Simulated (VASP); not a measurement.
# TiB2 (P6/mmm) in VASP: a series of runs, part 2 of 2

VASP 6.6.1.

## 4. Electric field gradients, PBEsol (8.47 Å³/atom)

This run uses another cell than the first one, of 8.47 Å³/atom.

Input file INCAR:

```
  ALGO = Normal
  EDIFF = 1E-8
  ENCUT = 520
  GGA = PS
  ISIF = 2
  ISMEAR = -1
  LASPH = T
  LCHARG = F
  LEFG = T
  LREAL = F
  LWAVE = F
  NBANDS = 16
  NELM = 80
  PREC = Accurate
  SIGMA = 0.08
```

Input file KPOINTS:

```
k-points
0
Gamma
  15 15 13
```

Input file POSCAR:

```
TiB2
1.0
    3.0190670283      0.0000000000      0.0000000000
   -1.5095335141      2.6145887422      0.0000000000
    0.0000000000      0.0000000000      3.2176025949
Ti B
1 2
Direct
    0.0000000000      0.0000000000      0.0000000000
    0.3333333333      0.6666666667      0.5000000000
    0.6666666667      0.3333333333      0.5000000000
```

Potentials or basis: VASP PAW PBE potentials, release 64 (Ti_sv, B).

Started as:

```bash
$ cat potpaw_PBE.64/Ti_sv/POTCAR potpaw_PBE.64/B/POTCAR > POTCAR
$ mpirun -np 1 vasp_std > vasp.out
```

OUTCAR:

```text
EDIFF = 1E-8
   ENCUT = 520
   GGA = PS
   ISIF = 2
   ISMEAR = -1
   LASPH = T
   LREAL = F
   NELM = 80
   PREC = Accurate

 ion  position               nearest neighbor table
   1  0.000  0.000  0.000-   2 2.37   3 2.37   2 2.37   3 2.37   2 2.37   2 2.37   3 2.37   3 2.37
                             3 2.37   3 2.37   2 2.37   2 2.37
   2  0.333  0.667  0.500-   3 1.74   3 1.74   3 1.74   1 2.37   1 2.37   1 2.37   1 2.37   1 2.37
                             1 2.37
   3  0.667  0.333  0.500-   2 1.74   2 1.74   2 1.74   1 2.37   1 2.37   1 2.37   1 2.37   1 2.37
                             1 2.37

  LATTYP: Found a hexagonal cell.
 ALAT       =     3.0190670283
 C/A-ratio  =     1.0657605693

  Lattice vectors:

 A1 = (   3.0190670283,   0.0000000000,   0.0000000000)
 A2 = (  -1.5095335141,   2.6145887422,   0.0000000000)
 A3 = (   0.0000000000,   0.0000000000,   3.2176025949)

Analysis of symmetry for initial positions (statically):
[... 657 lines left out ...]
     0.000000000  0.000000000  3.217602595     0.000000000  0.000000000  0.310790401

 POSITION                                       TOTAL-FORCE (eV/Angst)
 -----------------------------------------------------------------------------------
      0.00000      0.00000      0.00000         0.000000      0.000000      0.000000
     -0.00000      1.74306      1.60880         0.000000     -0.000000      0.000000
      1.50953      0.87153      1.60880        -0.000000      0.000000      0.000000
 -----------------------------------------------------------------------------------
    total drift:                               -0.000000      0.000000      0.000000

  FREE ENERGIE OF THE ION-ELECTRON SYSTEM (eV)
  ---------------------------------------------------
  free  energy   TOTEN  =       -25.7924291107 eV

  energy  without entropy=      -25.7844782011  energy(sigma->0) =      -25.78845366

 Electric field gradients (V/A^2)
---------------------------------------------------------------------
 ion       V_xx      V_yy      V_zz      V_xy      V_xz      V_yz
---------------------------------------------------------------------
   1      -9.386    -9.388    18.774    -0.001     0.000     0.000
   2      -2.328    -2.328     4.655     0.000     0.000    -0.000
   3      -2.328    -2.328     4.655     0.000     0.000     0.000
---------------------------------------------------------------------

 Electric field gradients after diagonalization (V/A^2)
 (convention: |V_zz| > |V_xx| > |V_yy|)
----------------------------------------------------------------------
 ion       V_xx      V_yy      V_zz     asymmetry (V_yy - V_xx)/ V_zz
----------------------------------------------------------------------
   1      -9.388    -9.386    18.774       0.000
   2      -2.328    -2.328     4.655       0.000
   3      -2.328    -2.328     4.655       0.000
----------------------------------------------------------------------

           NMR quadrupolar parameters

 Cq : quadrupolar parameter    Cq=e*Q*V_zz/h
 eta: asymmetry parameters     (V_yy - V_xx)/ V_zz
 Q  : nuclear electric quadrupole moment in mb (millibarn)
----------------------------------------------------------------------
 ion       Cq(MHz)       eta       Q (mb)
----------------------------------------------------------------------
   1       0.045       0.000       1.000
   2       0.011       0.000       1.000
   3       0.011       0.000       1.000
----------------------------------------------------------------------
```

OSZICAR:

```text
N       E                     dE             d eps       ncg     rms          rms(c)
DAV:   1     0.120013964808E+03    0.12001E+03   -0.89820E+03  6056   0.129E+03
DAV:   2    -0.239045013777E+02   -0.14392E+03   -0.13892E+03  6568   0.341E+02
DAV:   3    -0.307135430471E+02   -0.68090E+01   -0.67573E+01  8736   0.725E+01
DAV:   4    -0.308788686429E+02   -0.16533E+00   -0.16524E+00  7376   0.100E+01
DAV:   5    -0.308830096395E+02   -0.41410E-02   -0.41409E-02  8688   0.137E+00    0.172E+01
DAV:   6    -0.257992979613E+02    0.50837E+01   -0.19984E+01  8640   0.489E+01    0.384E+00
DAV:   7    -0.257931738419E+02    0.61241E-02   -0.99585E-01  6488   0.113E+01    0.346E+00
DAV:   8    -0.257951289544E+02   -0.19551E-02   -0.82740E-02  9864   0.242E+00    0.665E-01
DAV:   9    -0.257927607040E+02    0.23683E-02   -0.31973E-02  7488   0.226E+00    0.223E-01
DAV:  10    -0.257924285816E+02    0.33212E-03   -0.24575E-03  7808   0.610E-01    0.692E-02
DAV:  11    -0.257924488875E+02   -0.20306E-04   -0.29813E-04  8552   0.182E-01    0.559E-02
DAV:  12    -0.257924294833E+02    0.19404E-04   -0.90447E-05  7152   0.121E-01    0.103E-02
DAV:  13    -0.257924292960E+02    0.18727E-06   -0.48052E-06  7456   0.218E-02    0.202E-03
DAV:  14    -0.257924290420E+02    0.25397E-06   -0.28252E-07  7504   0.514E-03    0.639E-04
DAV:  15    -0.257924291204E+02   -0.78366E-07   -0.42260E-08  7864   0.147E-03    0.501E-04
DAV:  16    -0.257924291107E+02    0.97205E-08   -0.27633E-09  3736   0.468E-04
   1 F= -.25792429E+02 E0= -.25788454E+02  d E =-.795091E-02
```

Run time: 46 s. Hardware: 1 thread of Intel Xeon Platinum 8488C (Sapphire Rapids), shared host; peak memory 0.19 GiB.

Results:

```yaml
Free_energy: -25.7924 eV
Pressure: -2.2 GPa
Band_gap_on_the_k_mesh: zero (bands 9 and 10 overlap by 0.47 eV)
Largest_electric_field_gradient_by_atom: Ti +18.8; B +4.7 V/Å²
```

Stress tensor (GPa, compression positive):
```
-1.06  0.00  0.00
 0.00 -1.06  0.00
 0.00  0.00 -4.59
```

Electric field gradients, principal values (V/Å²):
| atom | least | middle | greatest (by size) |
| --- | --- | --- | --- |
| 1 Ti | -9.386 | -9.388 | 18.774 |
| 2 B | -2.328 | -2.328 | 4.655 |
| 3 B | -2.328 | -2.328 | 4.655 |

Caveat: without QUAD_EFG the Cq values of the log hold for a quadrupole moment of 1 mb, not for the nuclei; the PAW data sets were made with another functional, which shifts forces and pressure a little.

## 5. The runs side by side

```csv
cell,cutoff (eV),gap on the mesh (eV),pressure (GPa)
"a = 3.029, b = 3.029, c = 3.325 Å, angles 90.0, 90.0, 120.0°, 3 atoms",420,none,-10.7
"a = 3.009, b = 3.009, c = 3.207 Å, angles 90.0, 90.0, 120.0°, 3 atoms",520,none,0.4
"a = 3.019, b = 3.019, c = 3.218 Å, angles 90.0, 90.0, 120.0°, 3 atoms",520,none,-2.2
```

Alike in all rows: task electric field gradients; level PBEsol; potentials or basis VASP PAW PBE potentials, release 64 (Ti_sv, B); no spin polarisation; k mesh 15 × 15 × 13; smearing fermi-dirac 0.08 eV.

Caveats: the PAW data sets were made with another functional, which shifts forces and pressure a little; the stress differs along the axes, from -19 to -6 GPa (at least some runs).

Total energies depend on the potentials used, so only differences within one code and one set of settings carry meaning.
